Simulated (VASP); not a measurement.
# CaO (Fm-3m) in VASP: single point with LDA

Aim: the single point of CaO with LDA.

Program: VASP 6.6.1. These are calculated values, not measurements. Logs are shortened: lines on timing, memory, paths and dates and some standing lists are left out, and cuts for length are marked.

## 1. The cell of the first run

Symmetry: Fm-3m, No. 225, cubic system. Conventional cell: a = 4.660 Å, b = 4.660 Å, c = 4.660 Å, α = 90.00°, β = 90.00°, γ = 90.00°. Ca (site symmetry m-3m) has 6 O at 2.33 Å within 3.1 Å. Within 3.1 Å of O (site symmetry m-3m) lie 6 Ca at 2.33 Å.

## 2. Single point, LDA (12.65 Å³/atom)

File INCAR:

```
ALGO     = Normal         # electronic algorithm
EDIFF    = 1E-6           # SCF threshold, eV
ENCUT    = 1340           # plane-wave cutoff, eV
GGA_COMPAT= F            
ISIF     = 2              # what is computed and relaxed
ISMEAR   = 0              # smearing method
LASPH    = T              # aspherical terms in the spheres
LCHARG   = F              # write CHGCAR
LREAL    = F              # projectors in reciprocal space
LWAVE    = F              # write WAVECAR
NBANDS   = 15             # bands
NELM     = 120            # most SCF steps
PREC     = Accurate       # precision mode
SIGMA    = 0.02           # smearing width, eV
```

File KPOINTS:

```
k-points
0
Gamma
  8 8 8
```

File POSCAR:

```
CaO
1.0
    0.0000000000      2.3299499797      2.3299499797
    2.3299499797      0.0000000000      2.3299499797
    2.3299499797      2.3299499797      0.0000000000
Ca O
1 1
Direct
    0.0000000000      0.0000000000      0.0000000000
    0.5000000000      0.5000000000      0.5000000000
```

Potentials or basis: VASP PAW LDA potentials, release 64 (Ca_sv, O_h).

Launch:

```
> cat potpaw_LDA.64/Ca_sv/POTCAR potpaw_LDA.64/O_h/POTCAR > POTCAR
> mpirun -np 1 vasp_std > vasp.out
```

OUTCAR:

```text
EDIFF = 1E-6
   ENCUT = 1340
   ISIF = 2
   ISMEAR = 0
   LASPH = T
   LREAL = F
   NELM = 120
   PREC = Accurate

 ion  position               nearest neighbor table
   1  0.000  0.000  0.000-   2 2.33   2 2.33   2 2.33   2 2.33   2 2.33   2 2.33
   2  0.500  0.500  0.500-   1 2.33   1 2.33   1 2.33   1 2.33   1 2.33   1 2.33

  LATTYP: Found a face centered cubic cell.
 ALAT       =     4.6598999594

  Lattice vectors:

 A1 = (   0.0000000000,   2.3299499797,   2.3299499797)
 A2 = (   2.3299499797,   0.0000000000,   2.3299499797)
 A3 = (   2.3299499797,   2.3299499797,   0.0000000000)

Analysis of symmetry for initial positions (statically):
=====================================================================
 Subroutine PRICEL returns:
 Original cell was already a primitive cell.

 Routine SETGRP: Setting up the symmetry group for a
 face centered cubic supercell.

 Subroutine GETGRP returns: Found 48 space group operations
 (whereof 48 operations were pure point group operations)
 out of a pool of 48 trial point group operations.

The static configuration has the point symmetry O_h .

Analysis of symmetry for dynamics (positions and initial velocities):
=====================================================================
 Subroutine PRICEL returns:
 Original cell was already a primitive cell.

 Routine SETGRP: Setting up the symmetry group for a
 face centered cubic supercell.

 Subroutine GETGRP returns: Found 48 space group operations
 (whereof 48 operations were pure point group operations)
 out of a pool of 48 trial point group operations.

The dynamic configuration has the point symmetry O_h .

 Subroutine INISYM returns: Found 48 space group operations
 (whereof 48 operations are pure point group operations),
 and found     1 'primitive' translations

----------------------------------------------------------------------------------------

                                     Primitive cell

  volume of cell :      25.2970

  direct lattice vectors                    reciprocal lattice vectors
     0.000000000  2.329949980  2.329949980    -0.214596882  0.214596882  0.214596882
     2.329949980  0.000000000  2.329949980     0.214596882 -0.214596882  0.214596882
     2.329949980  2.329949980  0.000000000     0.214596882  0.214596882 -0.214596882

  length of vectors
     3.295046861  3.295046861  3.295046861     0.371692702  0.371692702  0.371692702

  position of ions in fractional coordinates (direct lattice)
     0.000000000  0.000000000  0.000000000
     0.500000000  0.500000000  0.500000000

  ion indices of the primitive-cell ions
   primitive index   ion index
                 1           1
                 2           2

----------------------------------------------------------------------------------------

 KPOINTS: k-points

Automatic generation of k-mesh.
 Grid dimensions read from file:
 generate k-points for:    8    8    8

 Generating k-lattice:

  Cartesian coordinates                     Fractional coordinates (reciprocal lattice)
    -0.026824610  0.026824610  0.026824610     0.125000000  0.000000000  0.000000000
     0.026824610 -0.026824610  0.026824610     0.000000000  0.125000000  0.000000000
     0.026824610  0.026824610 -0.026824610     0.000000000  0.000000000  0.125000000

  Length of vectors
     0.046461588  0.046461588  0.046461588

  Shift w.r.t. Gamma in fractional coordinates (k-lattice)
     0.000000000  0.000000000  0.000000000

 Subroutine IBZKPT returns following result:
 ===========================================

 Found     29 irreducible k-points:

 Following reciprocal coordinates:
            Coordinates               Weight
  0.000000  0.000000  0.000000      1.000000
  0.125000  0.000000  0.000000      8.000000
  0.250000  0.000000  0.000000      8.000000
  0.375000  0.000000  0.000000      8.000000
  0.500000  0.000000  0.000000      4.000000
  0.125000  0.125000  0.000000      6.000000
[... 16 lines left out ...]
  0.500000  0.250000  0.125000     48.000000
 -0.375000  0.250000  0.125000     24.000000
 [... further k-points ...]
   k-points           NKPTS =     29   k-points in BZ     NKDIM =     29   number of bands    NBANDS=     15
   number of dos      NEDOS =    301   number of ions     NIONS =      2
   total plane-waves  NPLWV =  64000
   dimension x,y,z NGX =    40 NGY =   40 NGZ =   40
   dimension x,y,z NGXF=    80 NGYF=   80 NGZF=   80
   ions per type =               1   1
   NGX,Y,Z   is equivalent  to a cutoff of  20.18, 20.18, 20.18 a.u.
   NGXF,Y,Z  is equivalent  to a cutoff of  40.36, 40.36, 40.36 a.u.
 SYSTEM =  unknown system
   PREC   = accura    normal or accurate (medium, high low for compatibility)
   ISTART =      0    job   : 0-new  1-cont  2-samecut
   ICHARG =      2    charge: 1-file 2-atom 10-const
   ISPIN  =      1    spin polarized calculation?
   LNONCOLLINEAR =      F non collinear calculations
   LSORBIT =      F    spin-orbit coupling
   LASPH  =      T    aspherical Exc in radial PAW
   ENCUT  = 1340.0 eV  98.49 Ry    9.92 a.u.   9.83  9.83  9.83*2*pi/ulx,y,z
   NELM   =    120;   NELMIN=  2; NELMDL= -5     # of ELM steps
   EDIFF  = 0.1E-05   stopping-criterion for ELM
   LREAL  =      F    real-space projection
   EDIFFG = 0.1E-04   stopping-criterion for IOM
   NSW    =      0    number of steps for IOM
   IBRION =     -1    ionic relax: 0-MD 1-quasi-New 2-CG
   NFREE  =      0    steps in history (QN), initial steepest desc. (CG)
   ISIF   =      2    stress and relaxation
   ISYM   =      2    0-nonsym 1-usesym 2-fastsym
   POTIM  = 0.5000    time-step for ionic-motion
   TEBEG  =    0.0;   TEEND  =   0.0 temperature during run
   PSTRESS=    0.0 pullay stress
   NELECT =      16.0000    total number of electrons
   NUPDOWN=      -1.0000    fix difference up-down
   EMIN   =  10.00;   EMAX   =-10.00  energy-range for DOS
   EFERMI =   0.00;   METHOD = LEGACY
   ISMEAR =     0;   SIGMA  =   0.02  broadening in eV -4-tet -1-fermi 0-gaus
   EFERMI_NEDOS =   21; number of points for ismear=-14 and -15
   IALGO  =     38    algorithm
   IMIX   =      4    mixing-type and parameters
     AMIX     =   0.40;   BMIX     =  1.00
     AMIX_MAG =   1.60;   BMIX_MAG =  1.00
  volume/ion in A,a.u.               =      12.65        85.36
  Fermi-wavevector in a.u.,A,eV,Ry     =   1.405265  2.655566 26.868373  1.974770
  Thomas-Fermi vector in A             =   2.527744
   LORBIT       =      0    0 simple, 1 ext, 2 COOP (PROOUT), +10 PAW based schemes
   GGA     = CA    functional components
   LHFCALC =     F    Hartree Fock is set to
   AEXX    =    0.0000 exact exchange contribution
   IVDW    =     0    specifies the selected vdW correction
   LEPSILON=     F    determine dielectric tensor
   LRPA    =     F    only Hartree local field effects (RPA)
 non-spin polarized calculation
 Gauss-broadening in eV      SIGMA  =   0.02
  energy-cutoff  :     1340.00
  volume of cell :       25.30
 maximum number of plane-waves:      2838
   NGX = 19   NGY = 19   NGZ = 19

 number of electron      16.0000000 magnetization

 Free energy of the ion-electron system (eV)
  ---------------------------------------------------
  ext. energy  EPLUGINS =         0.00000000
  ---------------------------------------------------
  free energy    TOTEN  =       -14.21266943 eV

  energy without entropy =      -14.21266943  energy(sigma->0) =      -14.21266943

 E-fermi :   2.9873     XC(G=0): -11.4969

 val. band max:        2.8861858716   @ k =   0.0000   0.0000   0.0000
 cond. band min:       6.2815271495   @ k =   0.5000   0.5000   0.0000
 fundamental gap:      3.3953412779
 Fermi energy:         2.9873120667

 k-point     1 :       0.0000    0.0000    0.0000
  band No.  band energies     occupation
      1     -33.8259      2.00000
      2     -14.7855      2.00000
      3     -14.7855      2.00000
      4     -14.7855      2.00000
      5     -12.5020      2.00000
      6       2.8862      2.00000
      7       2.8862      2.00000
      8       2.8862      2.00000
      9       8.2429      0.00000
     10       9.2018      0.00000
     11       9.2018      0.00000
     12       9.2018      0.00000
     13      10.9371      0.00000
     14      10.9371      0.00000
     15      18.2495      0.00000

 k-point     2 :       0.1250    0.0000    0.0000
  band No.  band energies     occupation
      1     -33.8016      2.00000
      2     -15.1409      2.00000
      3     -14.7961      2.00000
      4     -14.7961      2.00000
      5     -12.1422      2.00000
      6       2.3050      2.00000
      7       2.6297      2.00000
      8       2.6297      2.00000
      9       8.9286      0.00000
     10       9.1831      0.00000
     11       9.5058      0.00000
     12       9.5058      0.00000
     13      11.3755      0.00000
     14      11.3755      0.00000
     15      18.9790      0.00000

 k-point     3 :       0.2500    0.0000    0.0000
  band No.  band energies     occupation
      1     -33.7424      2.00000
      2     -15.7701      2.00000
      3     -14.8214      2.00000
      4     -14.8214      2.00000
      5     -11.4992      2.00000
      6       1.1951      2.00000
      7       2.0896      2.00000
      8       2.0896      2.00000
      9       9.2807      0.00000
     10      10.3076      0.00000
     11      10.3076      0.00000
     12      10.4388      0.00000
     13      12.4191      0.00000
     14      12.4191      0.00000
     15      19.6762      0.00000
[... 343 lines left out ...]
 k-point    23 :       0.5000    0.2500    0.1250
  band No.  band energies     occupation
      1     -33.6516      2.00000
      2     -16.0326      2.00000
      3     -15.1103      2.00000
      4     -14.9273      2.00000
      5     -11.2832      2.00000
      6       0.6898      2.00000
      7       1.6462      2.00000
      8       1.9691      2.00000
      9       8.8506      0.00000
     10      10.8209      0.00000
     11      11.8070      0.00000
     12      12.0545      0.00000
     13      13.5314      0.00000
     14      14.8022      0.00000
     15      18.6848      0.00000

 k-point    24 :      -0.3750    0.2500    0.1250
  band No.  band energies     occupation
      1     -33.6317      2.00000
      2     -16.1176      2.00000
      3     -15.1315      2.00000
      4     -14.9651      2.00000
      5     -11.2173      2.00000
      6       0.6352      2.00000
      7       1.6471      2.00000
      8       1.6700      2.00000
      9       9.8847      0.00000
     10       9.9564      0.00000
     11      12.1518      0.00000
     12      12.5247      0.00000
     13      13.8578      0.00000
     14      15.6284      0.00000
     15      17.7998      0.00000

 [... further k-points ...]
[... 5 lines left out ...]
  --------------------------------------------------------------------------------------
  -------------------------------------------------------------------------------------
  Total        0.8316184      0.8316184      0.8316184      0.0000000     -0.0000000      0.0000000
  in kB       52.6701927     52.6701927     52.6701927      0.0000000     -0.0000000      0.0000000
  external PRESSURE =      52.6701927 kB  Pullay stress =       0.0000000 kB

 VOLUME and BASIS-vectors are now :
 -----------------------------------------------------------------------------
  energy-cutoff  :     1340.00
  volume of cell :       25.30
      direct lattice vectors                 reciprocal lattice vectors
     0.000000000  2.329949980  2.329949980    -0.214596882  0.214596882  0.214596882
     2.329949980  0.000000000  2.329949980     0.214596882 -0.214596882  0.214596882
     2.329949980  2.329949980  0.000000000     0.214596882  0.214596882 -0.214596882

 POSITION                                       TOTAL-FORCE (eV/Angst)
 -----------------------------------------------------------------------------------
      0.00000      0.00000      0.00000        -0.000000     -0.000000     -0.000000
      2.32995      2.32995      2.32995         0.000000      0.000000      0.000000
 -----------------------------------------------------------------------------------
    total drift:                                0.000000     -0.000000      0.000000

  FREE ENERGIE OF THE ION-ELECTRON SYSTEM (eV)
  ---------------------------------------------------
  free  energy   TOTEN  =       -14.2126694343 eV

  energy  without entropy=      -14.2126694343  energy(sigma->0) =      -14.21266943
```

It took 40 s on 1 thread of Intel Xeon Platinum 8259CL at 2.50GHz (Skylake/Cascade Lake), shared host; peak memory 0.22 GiB.

Results:

```
Free energy            : -14.2127 eV
Pressure               : 5.3 GPa
Band gap on the k mesh : 3.40 eV (least direct gap 3.74 eV)
```

Caveat: the cell stands under pressure. A k mesh can miss the band edges.
